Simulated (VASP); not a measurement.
Write the native input for VASP 6.6.1 that does the following.

```
Task                   : single point
Functional             : r2SCAN
Potentials or basis    : VASP PAW PBE potentials, release 64 (O)
Cutoff                 : 520 eV
k mesh                 : 13 × 13 × 13
Occupations            : fermi-dirac, width 0.1 eV
Spin                   : no spin polarisation
Dipole correction      : no
Further INCAR settings : ALGO = Normal; EDIFF = 1e-06; NBANDS = 13
```

Crystal: O.

```
O
1.0
     0.00000    2.18756    2.18756
     2.18756    0.00000    2.18756
     2.18756    2.18756    0.00000
O
2
Direct
  0.00000 0.00000 0.00000
  0.25000 0.25000 0.25000
```

These files were run (other wordings do the same):

POSCAR

```
O
1.0
    0.0000000000      2.1875619990      2.1875619990
    2.1875619990      0.0000000000      2.1875619990
    2.1875619990      2.1875619990      0.0000000000
O
2
Direct
    0.0000000000      0.0000000000      0.0000000000
    0.2500000000      0.2500000000      0.2500000000
```

INCAR.step1

```
  PREC = Accurate
  ENCUT = 520
  ISMEAR = -1
  SIGMA = 0.1
  LREAL = F
  LASPH = T
  NELM = 60
  NBANDS = 13
  GGA = PE
  ALGO = Normal
  EDIFF = 1E-4
  LWAVE = T
  LCHARG = F
```

INCAR.step2

```
  PREC = Accurate
  ENCUT = 520
  EDIFF = 1E-6
  ISMEAR = -1
  SIGMA = 0.1
  LREAL = F
  LASPH = T
  NELM = 60
  ALGO = Normal
  ISIF = 2
  LWAVE = F
  LCHARG = T
  METAGGA = R2SCAN
  LMIXTAU = T
  LELF = T
  LVHAR = T
  NBANDS = 13
  ISTART = 1
```

KPOINTS

```
Automatic mesh
0
Gamma
  13 13 13
```

Potentials or basis: VASP PAW PBE potentials, release 64 (O).

Launch:

```sh
$ cat potpaw_PBE.64/O/POTCAR > POTCAR
$ cp INCAR.step1 INCAR
$ mpirun -np 1 vasp_std > vasp.out
$ cp INCAR.step2 INCAR
$ mpirun -np 1 vasp_std > vasp.out
```

Results of the run:

```
Pressure               : -2.3 GPa
Band gap on the k mesh : zero (bands 6 and 7 overlap by 1.13 eV)
```

Caveat: the PAW data sets were made with another functional, which shifts forces and pressure a little.

Run time: 64 s on 1 thread of Intel Xeon 8481C, on a shared host, peak memory 0.14 GiB.
